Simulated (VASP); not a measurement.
A run of VASP 6.6.1 is set up as follows.

The input INCAR:

```
SYSTEM = ZnAs2C
ALGO = Normal
EDIFF = 1E-6
ENCUT = 520
GGA = PE
ISIF = 2
ISMEAR = -1
LASPH = .True.
LCHARG = .False.
LREAL = .False.
LWAVE = .False.
NBANDS = 21
NELM = 100
PREC = Accurate
SIGMA = 0.02
```

The input KPOINTS:

```
k-points
0
Gamma
  12 12 4
  0 0 0
```

POSCAR

```
ZnAs2C
1.0
    3.6178393262      0.0000000000      0.0000000000
   -1.8089196631      3.1331407633      0.0000000000
    0.0000000000      0.0000000000      6.2720187215
Zn C As
1 1 2
Direct
    0.3333333333      0.6666666667      0.0094060749
    0.6666666667      0.3333333333      0.5128604914
    0.3333333333      0.6666666667      0.4003635653
    0.6666666667      0.3333333333      0.8273698684
```

Potentials or basis: VASP PAW PBE potentials, release 64 (Zn, C, As).

Run with:

```sh
$ cat potpaw_PBE.64/Zn/POTCAR potpaw_PBE.64/C/POTCAR potpaw_PBE.64/As/POTCAR > POTCAR
$ mpirun -np 1 vasp_std > vasp.out
```

Problem. What does it give for the largest force?

Solution. 0.060 eV/Å.

Problem. Predict the pressure.

Solution. 0.4 GPa.

Problem. Estimate the band gap on the k mesh.

Solution. Zero (band 13 reaches 5.62 eV, above the bottom of band 14 at 3.89 eV).

Stress tensor (GPa, compression positive):
```
0.27 0.00 0.00
0.00 0.27 0.00
0.00 0.00 0.56
```

Cost: the PBE single point behind this (4 atoms in its input) took 1.9 min of wall time on one MPI rank of Intel Xeon Platinum 8259CL (Skylake/Cascade Lake). The host was shared with other jobs, which can slow a run.
